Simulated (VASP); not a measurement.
# O: single point with LDA

Crystal: O.

```
CELL_PARAMETERS angstrom
1.11771 0.64531 3.25420
-1.11771 0.64531 3.25420
0.00000 -1.29062 3.25420
ATOMIC_POSITIONS crystal
O 0.06064 0.06064 0.06064
O 0.93936 0.93936 0.93936
```

```yaml
Program: VASP 6.6.1
Task: single point
Functional: LDA
Potentials_or_basis: VASP PAW LDA potentials, release 64 (O)
Cutoff: 600 eV
k_mesh: 9 × 9 × 9
Occupations: methfessel-paxton, width 0.01 eV
Spin: no spin polarisation
Dipole_correction: no
Further_INCAR_settings: ALGO = Normal; EDIFF = 1e-06; NBANDS = 13
```

The pressure is 38.7 GPa. The largest force is 2.084 eV/Å and the band gap on the k mesh is zero (bands 6 and 7 overlap by 3.93 eV).

Forces in eV/Å, atoms in the order of the input:
```
O    0.000  0.000  2.084
O    0.000  0.000 -2.084
```

Stress tensor (GPa, compression positive):
```
29.81  0.00  0.00
 0.00 29.81  0.00
 0.00  0.00 56.53
```

Levels at points of the mesh, in eV from the Fermi level:
```tsv
k point	band 4	band 5	band 6	band 7	band 8	band 9
(0.00, 0.00, 0.00)	-4.55	-4.55	2.06	2.06	11.53	14.04
```

Wall time 27 s on 1 thread of AMD EPYC (Zen 3) (shared host), peak memory 0.11 GiB.

Caveat: the k points lie up to 0.37 Å⁻¹ apart, too coarse for converged energies and pressures of a metal; the standard files for N, O and F lose accuracy on very short bonds; spin is off for a triplet molecule; forces of over 1 eV/Å act on the atoms, so gaps and moduli don't describe the material at rest.
